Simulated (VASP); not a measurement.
# Ba (Fm-3m) in VASP: further runs

Runs on Ba. Level: RPBE+D4. Tasks: single point.

Everything below comes from runs of VASP 6.6.1. Logs are shortened: lines on timing, memory, paths and dates and some standing lists are left out, and cuts for length are marked.

## 1. The cell of the first run

It takes space group Fm-3m (No. 225, cubic). Conventional cell: a = 6.508 Å, b = 6.508 Å, c = 6.508 Å, α = 90.00°, β = 90.00°, γ = 90.00°.

## 2. Single point, RPBE+D4 (volume scaled by 1.02)

Input file INCAR:

```
  PREC = Accurate
  ENCUT = 520
  EDIFF = 1E-6
  ISMEAR = 0
  SIGMA = 0.1
  LREAL = F
  LASPH = T
  NELM = 100
  ALGO = Normal
  ISIF = 2
  LWAVE = F
  LCHARG = F
  GGA = RP
  IVDW = 13
  NBANDS = 11
```

Input file KPOINTS:

```
regular mesh
0
Gamma
  7 7 7
```

Input file POSCAR:

```
Ba
1.0
    0.0000000000      3.2540740042      3.2540740042
    3.2540740042      0.0000000000      3.2540740042
    3.2540740042      3.2540740042      0.0000000000
Ba
1
Direct
    0.0000000000      0.0000000000      0.0000000000
```

Potentials or basis: VASP PAW PBE potentials, release 64 (Ba_sv).

Launch:

```console
$ cat potpaw_PBE.64/Ba_sv/POTCAR > POTCAR
$ mpirun -np 1 vasp_std > vasp.out
```

OUTCAR:

```text
PREC = Accurate
   ENCUT = 520
   EDIFF = 1E-6
   ISMEAR = 0
   LREAL = F
   LASPH = T
   NELM = 100
   ISIF = 2
   GGA = RP
   IVDW = 13

 ion  position               nearest neighbor table
   1  0.000  0.000  0.000-

  LATTYP: Found a face centered cubic cell.
 ALAT       =     6.5081480084

  Lattice vectors:

 A1 = (   0.0000000000,   3.2540740042,   3.2540740042)
 A2 = (   3.2540740042,   0.0000000000,   3.2540740042)
 A3 = (   3.2540740042,   3.2540740042,   0.0000000000)

Analysis of symmetry for initial positions (statically):
=====================================================================
 Subroutine PRICEL returns:
 Original cell was already a primitive cell.

 Routine SETGRP: Setting up the symmetry group for a
 face centered cubic supercell.

 Subroutine GETGRP returns: Found 48 space group operations
 (whereof 48 operations were pure point group operations)
 out of a pool of 48 trial point group operations.

The static configuration has the point symmetry O_h .

Analysis of symmetry for dynamics (positions and initial velocities):
=====================================================================
 Subroutine PRICEL returns:
 Original cell was already a primitive cell.

 Routine SETGRP: Setting up the symmetry group for a
 face centered cubic supercell.

 Subroutine GETGRP returns: Found 48 space group operations
 (whereof 48 operations were pure point group operations)
 out of a pool of 48 trial point group operations.

The dynamic configuration has the point symmetry O_h .

 Subroutine INISYM returns: Found 48 space group operations
 (whereof 48 operations are pure point group operations),
 and found     1 'primitive' translations

----------------------------------------------------------------------------------------

                                     Primitive cell

  volume of cell :      68.9148

  direct lattice vectors                    reciprocal lattice vectors
     0.000000000  3.254074004  3.254074004    -0.153653543  0.153653543  0.153653543
     3.254074004  0.000000000  3.254074004     0.153653543 -0.153653543  0.153653543
     3.254074004  3.254074004  0.000000000     0.153653543  0.153653543 -0.153653543

  length of vectors
     4.601955590  4.601955590  4.601955590     0.266135743  0.266135743  0.266135743

  position of ions in fractional coordinates (direct lattice)
     0.000000000  0.000000000  0.000000000

  ion indices of the primitive-cell ions
   primitive index   ion index
                 1           1

----------------------------------------------------------------------------------------

 KPOINTS: regular mesh

Automatic generation of k-mesh.
 Grid dimensions read from file:
 generate k-points for:    7    7    7

 Generating k-lattice:

  Cartesian coordinates                     Fractional coordinates (reciprocal lattice)
    -0.021950506  0.021950506  0.021950506     0.142857143  0.000000000  0.000000000
     0.021950506 -0.021950506  0.021950506     0.000000000  0.142857143  0.000000000
     0.021950506  0.021950506 -0.021950506     0.000000000  0.000000000  0.142857143

  Length of vectors
     0.038019392  0.038019392  0.038019392

  Shift w.r.t. Gamma in fractional coordinates (k-lattice)
     0.000000000  0.000000000  0.000000000

 Subroutine IBZKPT returns following result:
 ===========================================

 Found     20 irreducible k-points:

 Following reciprocal coordinates:
            Coordinates               Weight
  0.000000  0.000000  0.000000      1.000000
  0.142857  0.000000  0.000000      8.000000
  0.285714  0.000000  0.000000      8.000000
  0.428571  0.000000  0.000000      8.000000
  0.142857  0.142857  0.000000      6.000000
  0.285714  0.142857  0.000000     24.000000
[... 12 lines left out ...]
 -0.428571  0.428571  0.142857     24.000000
 -0.285714  0.428571  0.142857     24.000000
   k-points           NKPTS =     20   k-points in BZ     NKDIM =     20   number of bands    NBANDS=     11
   number of dos      NEDOS =    301   number of ions     NIONS =      1
   total plane-waves  NPLWV =  46656
   dimension x,y,z NGX =    36 NGY =   36 NGZ =   36
   dimension x,y,z NGXF=    72 NGYF=   72 NGZF=   72
   ions per type =               1
   NGX,Y,Z   is equivalent  to a cutoff of  13.01, 13.01, 13.01 a.u.
   NGXF,Y,Z  is equivalent  to a cutoff of  26.01, 26.01, 26.01 a.u.
 SYSTEM =  unknown system
   PREC   = accura    normal or accurate (medium, high low for compatibility)
   ISTART =      0    job   : 0-new  1-cont  2-samecut
   ICHARG =      2    charge: 1-file 2-atom 10-const
   ISPIN  =      1    spin polarized calculation?
   LNONCOLLINEAR =      F non collinear calculations
   LSORBIT =      F    spin-orbit coupling
   LASPH  =      T    aspherical Exc in radial PAW
   ENCUT  =  520.0 eV  38.22 Ry    6.18 a.u.   8.56  8.56  8.56*2*pi/ulx,y,z
   NELM   =    100;   NELMIN=  2; NELMDL= -5     # of ELM steps
   EDIFF  = 0.1E-05   stopping-criterion for ELM
   LREAL  =      F    real-space projection
   EDIFFG = 0.1E-04   stopping-criterion for IOM
   NSW    =      0    number of steps for IOM
   IBRION =     -1    ionic relax: 0-MD 1-quasi-New 2-CG
   NFREE  =      0    steps in history (QN), initial steepest desc. (CG)
   ISIF   =      2    stress and relaxation
   ISYM   =      2    0-nonsym 1-usesym 2-fastsym
   POTIM  = 0.5000    time-step for ionic-motion
   TEBEG  =    0.0;   TEEND  =   0.0 temperature during run
   PSTRESS=    0.0 pullay stress
   NELECT =      10.0000    total number of electrons
   NUPDOWN=      -1.0000    fix difference up-down
   EMIN   =  10.00;   EMAX   =-10.00  energy-range for DOS
   EFERMI =   0.00;   METHOD = LEGACY
   ISMEAR =     0;   SIGMA  =   0.10  broadening in eV -4-tet -1-fermi 0-gaus
   EFERMI_NEDOS =   21; number of points for ismear=-14 and -15
   IALGO  =     38    algorithm
   IMIX   =      4    mixing-type and parameters
     AMIX     =   0.40;   BMIX     =  1.00
     AMIX_MAG =   1.60;   BMIX_MAG =  1.00
  volume/ion in A,a.u.               =      68.91       465.06
  Fermi-wavevector in a.u.,A,eV,Ry     =   0.860275  1.625684 10.069310  0.740073
  Thomas-Fermi vector in A             =   1.977755
   LORBIT       =      0    0 simple, 1 ext, 2 COOP (PROOUT), +10 PAW based schemes
   GGA     = RP    functional components
   LHFCALC =     F    Hartree Fock is set to
   AEXX    =    0.0000 exact exchange contribution
   IVDW    =    13    specifies the selected vdW correction
   LEPSILON=     F    determine dielectric tensor
   LRPA    =     F    only Hartree local field effects (RPA)
 non-spin polarized calculation
 Gauss-broadening in eV      SIGMA  =   0.10
  energy-cutoff  :      520.00
  volume of cell :       68.91
 maximum number of plane-waves:      1874
 NGX is ok and might be reduce to    36
   NGX = 17   NGY = 17   NGZ = 17

 number of electron      10.0000000 magnetization

 number of electron       9.9999999 magnetization

 Free energy of the ion-electron system (eV)
  ---------------------------------------------------
  ext. energy  EPLUGINS =         0.00000000
  ---------------------------------------------------
  free energy    TOTEN  =        -1.67773736 eV

  energy without entropy =       -1.67076820  energy(sigma->0) =       -1.67425278

 E-fermi :   1.5084     XC(G=0):  -7.0202

 val. band max:        1.4799022838   @ k =  -0.2857   0.4286   0.1429
 cond. band min:       1.5350203883   @ k =  -0.4286   0.4286   0.0000
 fundamental gap:      0.0551181045
 Fermi energy:         1.5084387575

 k-point     1 :       0.0000    0.0000    0.0000
  band No.  band energies     occupation
      1     -27.6027      2.00000
      2     -12.6110      2.00000
      3     -12.6110      2.00000
      4     -12.6110      2.00000
      5      -1.2200      2.00000
      6       3.2078      0.00000
      7       3.2078      0.00000
      8       3.2078      0.00000
      9       4.6084      0.00000
     10       4.6084      0.00000
     11       7.2736      0.00000

 k-point     2 :       0.1429    0.0000    0.0000
  band No.  band energies     occupation
      1     -27.5978      2.00000
      2     -12.6770      2.00000
      3     -12.6196      2.00000
      4     -12.6196      2.00000
      5      -0.9045      2.00000
      6       2.8497      0.00000
      7       3.3390      0.00000
      8       3.3390      0.00000
      9       4.4555      0.00000
     10       4.4555      0.00000
     11       7.8831      0.00000

 k-point     3 :       0.2857    0.0000    0.0000
  band No.  band energies     occupation
      1     -27.5867      2.00000
      2     -12.8200      2.00000
      3     -12.6386      2.00000
      4     -12.6386      2.00000
      5      -0.1294      2.00000
      6       2.3469      0.00000
      7       3.3165      0.00000
      8       3.3165      0.00000
      9       4.7132      0.00000
     10       4.7132      0.00000
     11       7.1628      0.00000

 k-point     4 :       0.4286    0.0000    0.0000
  band No.  band energies     occupation
      1     -27.5777      2.00000
      2     -12.9301      2.00000
      3     -12.6538      2.00000
      4     -12.6538      2.00000
      5       0.5190      2.00000
      6       2.2597      0.00000
      7       3.1055      0.00000
      8       3.1055      0.00000
      9       5.4916      0.00000
     10       5.4916      0.00000
     11       6.8169      0.00000
[... 183 lines left out ...]
 k-point    18 :      -0.4286    0.2857    0.1429
  band No.  band energies     occupation
      1     -27.5721      2.00000
      2     -12.8816      2.00000
      3     -12.7585      2.00000
      4     -12.6883      2.00000
      5       1.2375      1.99987
      6       1.8536      0.00000
      7       2.3668      0.00000
      8       3.7732      0.00000
      9       5.1069      0.00000
     10       6.0782      0.00000
     11       6.8163      0.00000

 k-point    19 :      -0.4286    0.4286    0.1429
  band No.  band energies     occupation
      1     -27.5692      2.00000
      2     -12.8849      2.00000
      3     -12.7627      2.00000
      4     -12.7244      2.00000
      5       1.1166      2.00000
      6       1.7133      0.00377
      7       2.5552      0.00000
      8       4.3479      0.00000
      9       5.4972      0.00000
     10       6.2253      0.00000
     11       6.8892      0.00000

 k-point    20 :      -0.2857    0.4286    0.1429
  band No.  band energies     occupation
      1     -27.5684      2.00000
      2     -12.8434      2.00000
      3     -12.8233      2.00000
      4     -12.7190      2.00000
      5       1.4799      1.31347
      6       1.8378      0.00000
      7       2.3241      0.00000
      8       3.7980      0.00000
      9       5.5920      0.00000
     10       5.9418      0.00000
     11       7.1794      0.00000

------------------------ aborting loop because EDIFF is reached ----------------------------------------

  DFT-D4 for vdW energy calculation

  Edisp (eV):   -0.20487

  FORCE on cell =-STRESS in cart. coord.  units (eV):
  Direction    XX          YY          ZZ          XY          YZ          ZX
  --------------------------------------------------------------------------------------
  -------------------------------------------------------------------------------------
  Total      -0.12493    -0.12493    -0.12493    -0.00000    -0.00000     0.00000
  in kB      -2.90442    -2.90442    -2.90442    -0.00000    -0.00000     0.00000
  external pressure =       -2.90 kB  Pullay stress =        0.00 kB

 VOLUME and BASIS-vectors are now :
 -----------------------------------------------------------------------------
  energy-cutoff  :      520.00
  volume of cell :       68.91
      direct lattice vectors                 reciprocal lattice vectors
     0.000000000  3.254074004  3.254074004    -0.153653543  0.153653543  0.153653543
     3.254074004  0.000000000  3.254074004     0.153653543 -0.153653543  0.153653543
     3.254074004  3.254074004  0.000000000     0.153653543  0.153653543 -0.153653543

 POSITION                                       TOTAL-FORCE (eV/Angst)
 -----------------------------------------------------------------------------------
      0.00000      0.00000      0.00000         0.000000      0.000000     -0.000000
 -----------------------------------------------------------------------------------
    total drift:                               -0.000000      0.000000      0.000000

  FREE ENERGIE OF THE ION-ELECTRON SYSTEM (eV)
  ---------------------------------------------------
  free  energy   TOTEN  =        -1.8826119578 eV

  energy  without entropy=       -1.8756427987  energy(sigma->0) =       -1.87912738
```

Wall time 19 s (1 thread of Intel Xeon 8259CL, shared host); peak memory 0.2 GiB.

Results:

```
Free energy                : -1.8826 eV
Pressure                   : -0.3 GPa
Band gap on the k mesh     : zero (filled and empty bands touch)
Dispersion energy per atom : -0.205 eV
```

Caveat: the PAW data sets were made with another functional, which shifts forces and pressure a little; spin-orbit coupling is left out, which moves the levels of the heavy elements; pairwise dispersion overbinds metals, which lowers pressure and volume.

## 3. Single point, RPBE+D4 (volume scaled by 1.04)

Input file INCAR:

```
SYSTEM = Ba
PREC = Accurate
ENCUT = 520
EDIFF = 1E-6
ISMEAR = 0
SIGMA = 0.1
LREAL = .False.
LASPH = .True.
NELM = 80
ALGO = Normal
ISIF = 2
LWAVE = .False.
LCHARG = .True.
GGA = RP
IVDW = 13
LELF = .True.
LVHAR = .True.
NBANDS = 11
```

Input file KPOINTS:

```
Automatic mesh
0
Gamma
  7 7 7
  0 0 0
```

Input file POSCAR:

```
Ba
1.0
    0.0000000000      3.2752049470      3.2752049470
    3.2752049470      0.0000000000      3.2752049470
    3.2752049470      3.2752049470      0.0000000000
Ba
1
Direct
    0.0000000000      0.0000000000      0.0000000000
```

Potentials or basis: VASP PAW PBE potentials, release 64 (Ba_sv).

Launch:

```console
$ cat potpaw_PBE.64/Ba_sv/POTCAR > POTCAR
$ mpirun -np 1 vasp_std > vasp.out
```

It took 25 s on 1 thread of Intel Xeon 8259CL, shared host; peak memory 0.2 GiB.

Results (log left out):

```
Free energy                : -1.8796 eV
Pressure                   : -0.4 GPa
Dispersion energy per atom : -0.201 eV
```

Levels at points of the mesh, in eV from the Fermi level:
```
           k point  band 2  band 3  band 4  band 5  band 6  band 7  band 8  band 9
(0.00, 0.00, 0.00)  -14.17  -14.17  -14.17   -2.72    1.67    1.67    1.67    3.04
```

Caveat: the PAW data sets were made with another functional, which shifts forces and pressure a little; spin-orbit coupling is left out, which moves the levels of the heavy elements; pairwise dispersion overbinds metals, which lowers pressure and volume.

## 4. Single point, RPBE+D4 (volume scaled by 1.06)

Input file INCAR:

```
SYSTEM = Ba
PREC = Accurate ; ENCUT = 520
EDIFF = 1E-6 ; ISMEAR = 0
SIGMA = 0.1 ; LREAL = .FALSE.
LASPH = .TRUE. ; NELM = 100
ALGO = Normal ; ISIF = 2
LWAVE = .FALSE. ; LCHARG = .TRUE.
GGA = RP ; IVDW = 13
LELF = .TRUE. ; LVHAR = .TRUE.
NBANDS = 11
```

Input file KPOINTS:

```
regular mesh
0
G
  7 7 7
  0 0 0
```

Input file POSCAR:

```
Ba
1.0
    0.0000000000      3.2960666875      3.2960666875
    3.2960666875      0.0000000000      3.2960666875
    3.2960666875      3.2960666875      0.0000000000
Ba
1
Direct
    0.0000000000      0.0000000000      0.0000000000
```

Launch:

```console
$ cat potpaw_PBE.64/Ba_sv/POTCAR > POTCAR
$ mpirun -np 1 vasp_std > vasp.out
```

It took 23 s on 1 thread of Intel Xeon 8259CL, shared host; peak memory 0.2 GiB.

Results (log left out):

```yaml
Free_energy: -1.8753 eV
Pressure: -0.6 GPa
Dispersion_energy_per_atom: -0.198 eV
```

Levels at points of the mesh, in eV from the Fermi level:
```
           k point  band 1  band 2  band 3  band 4  band 5  band 6  band 7  band 8  band 9  band 10
(0.00, 0.00, 0.00)  -29.20  -14.22  -14.22  -14.22   -2.72    1.65    1.65    1.65    2.98     2.98
```

Caveat: the PAW data sets were made with another functional, which shifts forces and pressure a little; spin-orbit coupling is left out, which moves the levels of the heavy elements; pairwise dispersion overbinds metals, which lowers pressure and volume.

## 5. Summary

| cell | pressure (GPa) |
| --- | --- |
| a = 4.602 Å, angles 60.0°, 1 atom | -0.3 |
| a = 4.632 Å, angles 60.0°, 1 atom | -0.4 |
| a = 4.661 Å, angles 60.0°, 1 atom | -0.6 |

Alike in all rows: task single point; level RPBE+D4; potentials or basis VASP PAW PBE potentials, release 64 (Ba_sv); no spin polarisation; k mesh 7 × 7 × 7; cutoff (eV) 520; smearing gaussian 0.1 eV.

Caveats: the PAW data sets were made with another functional, which shifts forces and pressure a little; spin-orbit coupling is left out, which moves the levels of the heavy elements; pairwise dispersion overbinds metals, which lowers pressure and volume.

Absolute energies hang on the potentials; compare differences alone.
